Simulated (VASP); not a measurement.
A run of VASP 6.6.1 is set up as follows.

INCAR

```
SYSTEM = CdS
  PREC = Accurate
  ENCUT = 500
  EDIFF = 1E-6
  ISMEAR = 0
  SIGMA = 0.1
  LREAL = .False.
  LASPH = .True.
  NELM = 200
  ALGO = Normal
  ISIF = 2
  LWAVE = .False.
  LCHARG = .True.
  ISPIN = 2
  MAGMOM = 0 0
  LORBIT = 11
  GGA = PE
  LELF = .True.
  LVHAR = .True.
  NBANDS = 20
  GGA_COMPAT = .False.
```

KPOINTS

```
regular mesh
0
Gamma
  4 4 4
  0 0 0
```

The input POSCAR:

```
CdS
1.0
    0.0000000000      2.9429534649      2.9429534649
    2.9429534649      0.0000000000      2.9429534649
    2.9429534649      2.9429534649      0.0000000000
Cd S
1 1
Direct
    0.0000000000      0.0000000000      0.0000000000
    0.2500000000      0.2500000000      0.2500000000
```

Potentials or basis: VASP PAW PBE potentials, release 64 (Cd, S).

The run is started by

```bash
$ cat potpaw_PBE.64/Cd/POTCAR potpaw_PBE.64/S/POTCAR > POTCAR
$ mpirun -np 1 vasp_std > vasp.out
```

(1) Estimate the pressure.

(2) Estimate the band gap on the k mesh.

Results:

(1) 1.6 GPa.

(2) 1.08 eV.

Caveat: the k points lie up to 0.46 Å⁻¹ apart.

Time and hardware: the PBE single point behind this (2 atoms in its input) took 19 s of wall time on one MPI rank of Intel Xeon Platinum 8259CL (Skylake/Cascade Lake). The host was shared with other jobs, which can slow a run.
